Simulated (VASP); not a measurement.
Input of a VASP 6.6.1 run:

The input INCAR:

```
PREC = Accurate ; ENCUT = 520
EDIFF = 1E-6 ; ISMEAR = -1
SIGMA = 0.05 ; LREAL = F
LASPH = T ; NELM = 60
ALGO = Normal ; ISIF = 2
LWAVE = F ; LCHARG = F
GGA = B5 ; ALDAX = 1.0
AGGAX = 1.0 ; AGGAC = 1.0
ALDAC = 0.0 ; NBANDS = 44
```

File KPOINTS:

```
Automatic mesh
0
Gamma
  7 7 2
```

The input POSCAR:

```
Ge2Sb2Te5
1.0
    4.4235589490      0.0000000000      0.0000000000
   -2.2117794745      3.8309144249      0.0000000000
    0.0000000000      0.0000000000     22.6500837884
Te Sb Ge
5 2 2
Direct
    0.6666666667      0.3333333333      0.3238055294
    0.3333333333      0.6666666667      0.6761944706
    0.3333333333      0.6666666667      0.1562566280
    0.6666666667      0.3333333333      0.8437433720
    0.0000000000      0.0000000000      0.0000000000
    0.0000000000      0.0000000000      0.2491470437
    0.0000000000      0.0000000000      0.7508529563
    0.6666666667      0.3333333333      0.0794460850
    0.3333333333      0.6666666667      0.9205539150
```

Potentials or basis: VASP PAW PBE potentials, release 64 (Te, Sb, Ge_d).

Run with:

```console
$ cat potpaw_PBE.64/Te/POTCAR potpaw_PBE.64/Sb/POTCAR potpaw_PBE.64/Ge_d/POTCAR > POTCAR
$ mpirun -np 1 vasp_std > vasp.out
```

**Question.** Predict the band gap on the k mesh.

**Answer.** 0.87 eV (least direct gap 1.05 eV).

**Question.** Estimate the pressure.

**Answer.** 0.1 GPa.

Forces in eV/Å, atoms in the order of the input:
```
Te   0.000  0.000  0.045
Te   0.000  0.000 -0.045
Te   0.000  0.000  0.002
Te   0.000  0.000 -0.002
Te   0.000  0.000  0.000
Sb   0.000  0.000 -0.032
Sb   0.000  0.000  0.032
Ge   0.000  0.000 -0.001
Ge   0.000  0.000  0.001
```

Caveat: the PAW data sets were made with another functional, which shifts forces and pressure a little; spin-orbit coupling is left out, which moves the levels of the heavy elements. A k mesh can miss the band edges.

Run time: the BLYP single point behind this (9 atoms in its input) took 7.1 min (wall time) on one MPI rank of Intel Xeon 8481C. The host was shared, so the time is rough.
